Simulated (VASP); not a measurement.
Mg2BeS3:

```
Mg Be S
1.0
     4.04429    0.00000    0.00000
    -2.02214    3.50245    0.00000
     0.00000    0.00000    7.55906
Mg Be S
2 1 3
Cartesian
  2.0221 1.1675 1.7798
  2.0221 1.1675 5.7793
  0.0000 0.0000 0.0000
  0.0000 0.0000 3.7795
  0.0000 2.3350 0.0000
  0.0000 2.3350 3.7795
```

The cell was generated, and may not be a known phase.

```yaml
Program: VASP 6.6.1
Task: relaxation of cell and atoms
Functional: PBE
Potentials_or_basis: VASP PAW PBE potentials, release 64 (Mg, Be, S)
Cutoff: 600 eV
k_mesh: 3 × 3 × 2
Occupations: gaussian, width 0.15 eV
Spin: no spin polarisation
```

At the start: pressure 2.6 GPa; volume 17.85 Å³/atom.

**Question.** Where does the relaxation end?

**Answer.** Over 8 steps the energy falls by 114.0 meV/atom and the volume is 17.67 Å³/atom (-1.0 %); space group P-6m2 (No. 187, to 0.1 Å) before and after.

Step by step:
```tsv
step	energy change (eV)	largest force (eV/Å)	pressure (GPa)	volume (Å³)
1	0.0000	0.2881	2.56	107.07
2	-0.3561	0.4568	-1.34	111.37
3	-0.4448	0.6177	-3.23	114.20
4	-0.6214	0.5352	-1.46	108.68
5	-0.6476	0.4077	-0.42	106.03
6	-0.6707	0.2557	0.41	105.02
7	-0.6740	0.1747	0.88	104.48
8	-0.6837	0.0495	0.10	106.01
```

Final structure:
```
Mg Be S
1.0
     4.27216    0.00000    0.00000
    -2.13608    3.69980    0.00000
     0.00000    0.00000    6.70710
Mg Be S
2 1 3
Direct
  0.66667 0.33333 0.25625
  0.66667 0.33333 0.74375
  0.00000 0.00000 0.00000
  0.00000 0.00000 0.50000
  0.33333 0.66667 0.00000
  0.33333 0.66667 0.50000
```

Caveat: the k points lie up to 0.57 Å⁻¹ apart in the final cell, too coarse for converged energies and pressures of a metal; the relaxation stopped at a loose force limit of 0.08 eV/Å, so its end isn't a converged minimum.

Run time: the PBE cell relaxation behind this (6 atoms in its input) needed 1.7 min on one MPI rank of Intel Xeon 8481C. Command: `mpirun -np 1 vasp_std > vasp.out`. The host was shared, so the time is rough.
